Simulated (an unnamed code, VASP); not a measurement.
One calculation of Ga8Sb5P3, two programs

```
CELL_PARAMETERS angstrom
0.00673 5.86891 5.86891
5.86891 0.00673 5.86891
5.86891 5.86891 0.00673
ATOMIC_POSITIONS crystal
Ga 0.00864 0.00864 0.00700
Ga 0.99393 0.99393 0.49393
Ga 0.01259 0.48562 0.98562
Ga 0.00864 0.50700 0.50864
Ga 0.48562 0.01259 0.98562
Ga 0.50700 0.00864 0.50864
Ga 0.49954 0.49954 0.99954
Ga 0.48562 0.48562 0.51259
P 0.12584 0.12584 0.12368
P 0.12584 0.62368 0.62584
P 0.62368 0.12584 0.62584
Sb 0.12516 0.12516 0.62516
Sb 0.12216 0.62546 0.12546
Sb 0.62546 0.12216 0.12546
Sb 0.62483 0.62483 0.12483
Sb 0.62546 0.62546 0.62216
```

Alike in both runs: functional PBEsol; k mesh 4 × 4 × 4; occupations gaussian, width 0.01 eV; no spin polarisation.

The unnamed code relaxed the structure, and its values are those at the end. VASP's run is a single point on that final structure, the one shown.

```csv
,VASP,unnamed code
version,VASP 6.6.1,unnamed code
potentials or method,"VASP PAW PBE potentials, release 64 (Ga_d, P, Sb)","scalar-relativistic, plane waves, PAW"
plane-wave cutoff (eV),500,420
valence electrons in the cell,144,194
```

|  | VASP | unnamed code | unnamed code less VASP |
| --- | --- | --- | --- |
| gap on the k mesh at the Fermi level (eV) | none | none | - |
| pressure (GPa) | 0.1 | 0.0 | -0.07 |
| rms of the force components (eV/Å) | 0.005 | 0.001 | -0.0039 |

VASP's potentials were made for PBE, not for PBEsol. A gap of «none» marks a metal or a gap that the smearing closes. With one functional, cell and mesh, what is left measures potentials, basis and numerics. VASP's potentials hold 144 valence electrons a cell and the unnamed code's 194, so a difference there can come from the potentials and not from the codes.

Spin-orbit coupling is off throughout.

Run times:

- unnamed code: 61 s of wall time on 8 threads of an Intel Xeon Platinum 8488C (Sapphire Rapids), started by `dft run input.yaml --threads 8 --pin off --max-ram 24576MiB --backend cpu --events-out ev --progress --plain --runs-dir out`.

Each time is that of a single run on a shared host, so it is rough. The unnamed code's time covers its whole relaxation, of 6 steps. The unnamed code was a development build.
